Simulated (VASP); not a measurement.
# MgO in VASP: notebook, part 2 of 2

VASP 6.6.1.

## 5. Single point, LDA

INCAR reads:

```
SYSTEM = MgO
ALGO = Normal
DIPOL = 0.5 0.5 0.500
EDIFF = 1E-6
ENCUT = 520
GGA = CA
GGA_COMPAT = .False.
IDIPOL = 3
ISIF = 2
ISMEAR = 0
LASPH = .True.
LCHARG = .False.
LDIPOL = .True.
LREAL = .False.
LWAVE = .False.
NBANDS = 11
NELM = 120
NELMDL = -8
PREC = Accurate
SIGMA = 0.02
```

KPOINTS reads:

```
k-points
0
Gamma
  9 9 1
  0 0 0
```

POSCAR reads:

```
MgO
1.0
    3.3330000000      0.0000000000      0.0000000000
   -1.6665000000      2.8864626708      0.0000000000
    0.0000000000      0.0000000000     28.0000000000
Mg O
1 1
Direct
    0.3333333333      0.6666666667      0.5127500000
    0.6666666667      0.3333333333      0.4872500000
```

Potentials or basis: VASP PAW LDA potentials, release 64 (Mg, O).

Run with:

```console
$ cat potpaw_LDA.64/Mg/POTCAR potpaw_LDA.64/O/POTCAR > POTCAR
$ mpirun -np 1 vasp_std > vasp.out
```

OUTCAR:

```text
SYSTEM = MgO
   EDIFF = 1E-6
   ENCUT = 520
   GGA = CA
   ISIF = 2
   ISMEAR = 0
   LASPH = .True.
   LREAL = .False.
   NELM = 120
   NELMDL = -8
   PREC = Accurate

 ion  position               nearest neighbor table
   1  0.333  0.667  0.513-   2 2.05   2 2.05   2 2.05
   2  0.667  0.333  0.487-   1 2.05   1 2.05   1 2.05

  LATTYP: Found a hexagonal cell.
 ALAT       =     3.3330000000
 C/A-ratio  =     8.4008400840

  Lattice vectors:

 A1 = (   3.3330000000,   0.0000000000,   0.0000000000)
 A2 = (  -1.6665000000,   2.8864626708,   0.0000000000)
 A3 = (   0.0000000000,   0.0000000000,  28.0000000000)

Analysis of symmetry for initial positions (statically):
=====================================================================
 Subroutine PRICEL returns:
 Original cell was already a primitive cell.

 Routine SETGRP: Setting up the symmetry group for a
 hexagonal supercell.

 Subroutine GETGRP returns: Found  6 space group operations
 (whereof  6 operations were pure point group operations)
 out of a pool of 24 trial point group operations.

The static configuration has the point symmetry C_3v.

Analysis of symmetry for dynamics (positions and initial velocities):
=====================================================================
 Subroutine PRICEL returns:
 Original cell was already a primitive cell.

 Routine SETGRP: Setting up the symmetry group for a
 hexagonal supercell.

 Subroutine GETGRP returns: Found  6 space group operations
 (whereof  6 operations were pure point group operations)
 out of a pool of 24 trial point group operations.

The dynamic configuration has the point symmetry C_3v.

 Subroutine INISYM returns: Found  6 space group operations
 (whereof  6 operations are pure point group operations),
 and found     1 'primitive' translations

----------------------------------------------------------------------------------------

                                     Primitive cell

  volume of cell :     269.3762

  direct lattice vectors                    reciprocal lattice vectors
     3.333000000  0.000000000  0.000000000     0.300030003  0.173222403  0.000000000
    -1.666500000  2.886462671  0.000000000     0.000000000  0.346444806  0.000000000
     0.000000000  0.000000000 28.000000000     0.000000000  0.000000000  0.035714286

  length of vectors
     3.333000000  3.333000000 28.000000000     0.346444806  0.346444806  0.035714286

  position of ions in fractional coordinates (direct lattice)
     0.333333333  0.666666667  0.512750000
     0.666666667  0.333333333  0.487250000

  ion indices of the primitive-cell ions
   primitive index   ion index
                 1           1
                 2           2

----------------------------------------------------------------------------------------

 KPOINTS: k-points

Automatic generation of k-mesh.
 Grid dimensions read from file:
 generate k-points for:    9    9    1

 Generating k-lattice:

  Cartesian coordinates                     Fractional coordinates (reciprocal lattice)
[... 29 lines left out ...]
   k-points           NKPTS =     12   k-points in BZ     NKDIM =     12   number of bands    NBANDS=     11
   number of dos      NEDOS =    301   number of ions     NIONS =      2
   total plane-waves  NPLWV = 164640
   dimension x,y,z NGX =    28 NGY =   28 NGZ =  210
   dimension x,y,z NGXF=    56 NGYF=   56 NGZF=  420
   ions per type =               1   1
   NGX,Y,Z   is equivalent  to a cutoff of  13.97, 13.97, 12.47 a.u.
   NGXF,Y,Z  is equivalent  to a cutoff of  27.93, 27.93, 24.94 a.u.
 SYSTEM =  MgO
   PREC   = accura    normal or accurate (medium, high low for compatibility)
   ISTART =      0    job   : 0-new  1-cont  2-samecut
   ICHARG =      2    charge: 1-file 2-atom 10-const
   ISPIN  =      1    spin polarized calculation?
   LNONCOLLINEAR =      F non collinear calculations
   LSORBIT =      F    spin-orbit coupling
   LASPH  =      T    aspherical Exc in radial PAW
   ENCUT  =  520.0 eV  38.22 Ry    6.18 a.u.   6.20  6.20 52.06*2*pi/ulx,y,z
   NELM   =    120;   NELMIN=  2; NELMDL= -8     # of ELM steps
   EDIFF  = 0.1E-05   stopping-criterion for ELM
   LREAL  =      F    real-space projection
   EDIFFG = 0.1E-04   stopping-criterion for IOM
   NSW    =      0    number of steps for IOM
   IBRION =     -1    ionic relax: 0-MD 1-quasi-New 2-CG
   NFREE  =      0    steps in history (QN), initial steepest desc. (CG)
   ISIF   =      2    stress and relaxation
   ISYM   =      2    0-nonsym 1-usesym 2-fastsym
   POTIM  = 0.5000    time-step for ionic-motion
   TEBEG  =    0.0;   TEEND  =   0.0 temperature during run
   PSTRESS=    0.0 pullay stress
   NELECT =       8.0000    total number of electrons
   NUPDOWN=      -1.0000    fix difference up-down
   EMIN   =  10.00;   EMAX   =-10.00  energy-range for DOS
   EFERMI =   0.00;   METHOD = LEGACY
   ISMEAR =     0;   SIGMA  =   0.02  broadening in eV -4-tet -1-fermi 0-gaus
   EFERMI_NEDOS =   21; number of points for ismear=-14 and -15
   IALGO  =     38    algorithm
   IMIX   =      4    mixing-type and parameters
     AMIX     =   0.40;   BMIX     =  1.00
     AMIX_MAG =   1.60;   BMIX_MAG =  1.00
  volume/ion in A,a.u.               =     134.69       908.92
  Fermi-wavevector in a.u.,A,eV,Ry     =   0.506973  0.958041  3.496995  0.257022
  Thomas-Fermi vector in A             =   1.518261
   LORBIT       =      0    0 simple, 1 ext, 2 COOP (PROOUT), +10 PAW based schemes
   GGA     = CA    functional components
   LHFCALC =     F    Hartree Fock is set to
   AEXX    =    0.0000 exact exchange contribution
   IVDW    =     0    specifies the selected vdW correction
   LEPSILON=     F    determine dielectric tensor
   LRPA    =     F    only Hartree local field effects (RPA)
 non-spin polarized calculation
 Gauss-broadening in eV      SIGMA  =   0.02
  energy-cutoff  :      520.00
  volume of cell :      269.38
 maximum number of plane-waves:      7305
 NGX is ok and might be reduce to    28
   NGX = 13   NGY = 13   NGZ =105

 number of electron       8.0000001 magnetization

 dipolmoment           0.000000      0.000000     -0.275560 electrons x Angstroem

 Free energy of the ion-electron system (eV)
  ---------------------------------------------------
  ext. energy  EPLUGINS =         0.00000000
  ---------------------------------------------------
  free energy    TOTEN  =       -10.61437173 eV

  energy without entropy =      -10.61437173  energy(sigma->0) =      -10.61437173

 E-fermi :  -5.2919     XC(G=0):  -1.5011

 val. band max:       -5.4163000892   @ k =   0.0000   0.0000   0.0000
 cond. band min:      -4.2507976299   @ k =   0.0000   0.0000   0.0000
 fundamental gap:      1.1655024593
 Fermi energy:        -5.2918932524

 k-point     1 :       0.0000    0.0000    0.0000
  band No.  band energies     occupation
      1     -20.3627      2.00000
      2      -7.2379      2.00000
      3      -5.4163      2.00000
      4      -5.4163      2.00000
      5      -4.2508      0.00000
      6      -1.9670      0.00000
      7      -1.4125      0.00000
      8      -0.4664      0.00000
      9       0.7072      0.00000
     10       1.8356      0.00000
     11       2.9004      0.00000
[... 141 lines left out ...]
 k-point    12 :       0.3333    0.3333    0.0000
  band No.  band energies     occupation
      1     -19.9552      2.00000
      2      -6.8869      2.00000
      3      -6.8199      2.00000
      4      -5.7230      2.00000
      5      -0.2679      0.00000
      6       0.0648      0.00000
      7       1.2937      0.00000
      8       3.7835      0.00000
      9       3.9514      0.00000
     10       4.0814      0.00000
     11       4.4554      0.00000

------------------------ aborting loop because EDIFF is reached ----------------------------------------

 vacuum level on the upper side and lower side of the slab       (xc-potential included)        -2.588         2.532

  FORCE on cell =-STRESS in cart. coord.  units (eV):
  Direction    XX          YY          ZZ          XY          YZ          ZX
  --------------------------------------------------------------------------------------
  -------------------------------------------------------------------------------------
  Total       -2.8133104     -2.8133104     -2.6676631     -0.0000000     -0.0000000      0.0000000
  in kB      -16.7328123    -16.7328123    -15.8665417     -0.0000000     -0.0000000      0.0000000
  external PRESSURE =     -16.4440554 kB  Pullay stress =       0.0000000 kB

 VOLUME and BASIS-vectors are now :
 -----------------------------------------------------------------------------
  energy-cutoff  :      520.00
  volume of cell :      269.38
      direct lattice vectors                 reciprocal lattice vectors
     3.333000000  0.000000000  0.000000000     0.300030003  0.173222403  0.000000000
    -1.666500000  2.886462671  0.000000000     0.000000000  0.346444806  0.000000000
     0.000000000  0.000000000 28.000000000     0.000000000  0.000000000  0.035714286

 POSITION                                       TOTAL-FORCE (eV/Angst)
 -----------------------------------------------------------------------------------
     -0.00000      1.92431     14.35700        -0.000000     -0.000000     -3.744510
      1.66650      0.96215     13.64300         0.000000      0.000000      3.744510
 -----------------------------------------------------------------------------------
    total drift:                                0.000000     -0.000000     -0.000243

  FREE ENERGIE OF THE ION-ELECTRON SYSTEM (eV)
  ---------------------------------------------------
  free  energy   TOTEN  =       -10.6143717263 eV

  energy  without entropy=      -10.6143717263  energy(sigma->0) =      -10.61437173

 vacuum level on the upper side and lower side of the slab        -2.017         3.186
```

OSZICAR:

```text
N       E                     dE             d eps       ncg     rms          rms(c)
DAV:   1     0.668537393449E+02    0.66854E+02   -0.25330E+03   272   0.466E+02
DAV:   2    -0.276887762047E+01   -0.69623E+02   -0.61646E+02   425   0.976E+01
DAV:   3    -0.140543426221E+02   -0.11285E+02   -0.11267E+02   335   0.563E+01
[... 19 lines left out ...]
DAV:  23    -0.106143621553E+02   -0.66919E-05   -0.31922E-07   325   0.160E-03    0.126E-03
DAV:  24    -0.106143691115E+02   -0.69562E-05   -0.11388E-06   291   0.251E-03    0.643E-04
DAV:  25    -0.106143703237E+02   -0.12122E-05   -0.97446E-08   312   0.932E-04    0.114E-04
DAV:  26    -0.106143715377E+02   -0.12141E-05   -0.27969E-08   282   0.605E-04    0.123E-04
DAV:  27    -0.106143717263E+02   -0.18852E-06   -0.37413E-09   335   0.217E-04
   1 F= -.10614372E+02 E0= -.10614372E+02  d E =-.437507E-20
```

stdout:

```text
POSCAR found type information on POSCAR MgO
 POSCAR found :  2 types and       2 ions
 scaLAPACK will be used
 LDA part: xc-table for (Slater(with rela. corr.)+CA(PZ))
 , standard interpolation
 POSCAR, INCAR and KPOINTS ok, starting setup
 FFT: planning ... GRIDC
 FFT: planning ... GRID_SOFT
 FFT: planning ... GRID
 WAVECAR not read
 entering main loop
```

Run time: 45 s. Hardware: 1 thread of Intel Xeon 6975P-C (Granite Rapids), shared host; peak memory 0.32 GiB.

Results:

| Quantity | Value |
| --- | --- |
| Free energy | -10.6144 eV |
| Largest force | 3.745 eV/Å |
| Band gap on the k mesh | 1.17 eV, direct |

Forces in eV/Å, atoms in the order of the input:
```
Mg   0.000  0.000 -3.745
O    0.000  0.000  3.745
```

## 6. Single point, LDA

INCAR reads:

```
ALGO = Normal ; DIPOL = 0.5 0.5 0.500
EDIFF = 1E-6 ; ENCUT = 520
GGA = CA ; GGA_COMPAT = False
IDIPOL = 3 ; ISIF = 2
ISMEAR = 0 ; LASPH = True
LCHARG = False ; LDIPOL = True
LREAL = False ; LWAVE = False
NBANDS = 11 ; NELM = 120
NELMDL = -8 ; PREC = Accurate
SIGMA = 0.02
```

KPOINTS reads:

```
k-points
0
Gamma
  9 9 1
```

POSCAR reads:

```
MgO
1.0
    3.3330000000      0.0000000000      0.0000000000
   -1.6665000000      2.8864626708      0.0000000000
    0.0000000000      0.0000000000     28.0000000000
Mg O
1 1
Direct
    0.3333333333      0.6666666667      0.5178571429
    0.6666666667      0.3333333333      0.4821428571
```

Potentials or basis: VASP PAW LDA potentials, release 64 (Mg, O).

Run with:

```console
$ cat potpaw_LDA.64/Mg/POTCAR potpaw_LDA.64/O/POTCAR > POTCAR
$ mpirun -np 1 vasp_std > vasp.out
```

It took 44 s on 1 thread of Intel Xeon 6975P-C (Granite Rapids), shared host; peak memory 0.32 GiB.

The run converged. Its results:

```yaml
Free_energy: -9.3755 eV
Largest_force: 4.840 eV/Å
Band_gap_on_the_k_mesh: 0.18 eV, direct
```

Forces in eV/Å, atoms in the order of the input:
```
Mg   0.000  0.000 -4.840
O    0.000  0.000  4.840
```

Levels at points of the mesh, in eV from the valence-band top:
| k point | band 2 | band 3 | band 4 | band 5 | band 6 | band 7 |
| --- | --- | --- | --- | --- | --- | --- |
| (0.00, 0.00, 0.00) | -2.74 | 0.00 | 0.00 | 0.18 | 2.65 | 3.22 |
